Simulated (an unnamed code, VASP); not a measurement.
**Two plane-wave programs on Mo**

Contents of INCAR:

```
PREC     = Accurate       # precision mode
ENCUT    = 400            # plane-wave cutoff, eV
EDIFF    = 1E-6           # SCF threshold, eV
ISMEAR   = 1              # smearing method
SIGMA    = 0.1            # smearing width, eV
LREAL    = F              # projectors in reciprocal space
LASPH    = T              # aspherical terms in the spheres
NELM     = 120            # most SCF steps
ALGO     = Normal         # electronic algorithm
ISIF     = 2              # what is computed and relaxed
LWAVE    = F              # write WAVECAR
LCHARG   = F              # write CHGCAR
LDIPOL   = T            
IDIPOL   = 3            
DIPOL    = 0.5 0.5 0.681
GGA      = PE             # functional
NBANDS   = 66             # bands
GGA_COMPAT= F            
NELMDL   = -8
```

KPOINTS

```
regular mesh
0
Gamma
  8 8 1
```

Contents of POSCAR:

```
Mo
1.0
    4.2272125009      0.0000000000      0.0000000000
    0.0000000000      4.2272125009      0.0000000000
    0.0000000000      0.0000000000     29.1035349734
Mo
8
Direct
    0.0000000000      0.0000000000      0.6048423956
    0.5000000000      0.5000000000      0.5883183126
    0.0000000000      0.5000000000      0.6525085679
    0.5000000000      0.0000000000      0.6525085679
    0.0000000000      0.0000000000      0.7114220676
    0.5000000000      0.5000000000      0.7117895405
    0.0000000000      0.5000000000      0.7631265252
    0.5000000000      0.0000000000      0.7631265252
```

Input for the unnamed code:

```yaml
crystal:
  lattice:
    - [4.2272125009, 0.0, 0.0]
    - [0.0, 4.2272125009, 0.0]
    - [0.0, 0.0, 29.1035349734]
  atoms:
    - { symbol: Mo, position: [0.0, 0.0, 0.6048423956] }
    - { symbol: Mo, position: [0.5, 0.5, 0.5883183126] }
    - { symbol: Mo, position: [0.0, 0.5, 0.6525085679] }
    - { symbol: Mo, position: [0.5, 0.0, 0.6525085679] }
    - { symbol: Mo, position: [0.0, 0.0, 0.7114220676] }
    - { symbol: Mo, position: [0.5, 0.5, 0.7117895405] }
    - { symbol: Mo, position: [0.0, 0.5, 0.7631265252] }
    - { symbol: Mo, position: [0.5, 0.0, 0.7631265252] }
basis:
  ecutwfc: 420
kpoints:
  mp_grid: { grid: [8, 8, 1] }
hamiltonian:
  xc: pbe
  pseudopotentials: { kind: paw, paw: { folder: soft_1 } }
scf:
  occupations: { method: methfessel_paxton, width: 0.1 }
  n_extra_bands: 10
  max_iter: 160
output:
  forces: true
  eigenvalues: true
  write_density: true
  write_potential: true
  elf: true
  volumetric_format: npy
efield:
  axis: 3
  dipole_correction: true
```

Alike in both runs: task single point; functional PBE; k mesh 8 × 8 × 1; occupations methfessel-paxton of order 1, width 0.1 eV; no spin polarisation.

|  | VASP | unnamed code |
| --- | --- | --- |
| version | VASP 6.6.1 | unnamed code |
| potentials or method | VASP PAW PBE potentials, release 64 (Mo_sv) | scalar-relativistic, plane waves, PAW |
| plane-wave cutoff (eV) | 400 | 420 |
| valence electrons in the cell | 112 | 112 |

The unnamed code gave:

| Property | Result |
| --- | --- |
| gap on the k mesh at the Fermi level (eV) | none |
| rms of the force components (eV/Å) | 0.541 |

Question: Estimate VASP's values.

Answer: gap on the k mesh at the Fermi level (eV): none; rms of the force components (eV/Å): 0.547.

Atom by atom the forces differ by 0.021 eV/Å (rms over components). A gap of «none» marks a metal or a gap that the smearing closes. With one functional, cell and mesh, what is left measures potentials, basis and numerics. The unnamed code's warnings: xc potential rough in thin density.

Run times:

- unnamed code: 14 s of wall time on 4 threads of an Intel Xeon 6975P-C (Granite Rapids), started by `dft run input.yaml --threads 4 --pin off --max-ram 12288MiB --backend cpu --events-out ev --progress --plain --runs-dir out`.

Each run was timed once on a shared host, so it is rough. A time includes anything else that the run computed. The unnamed code was a development build.
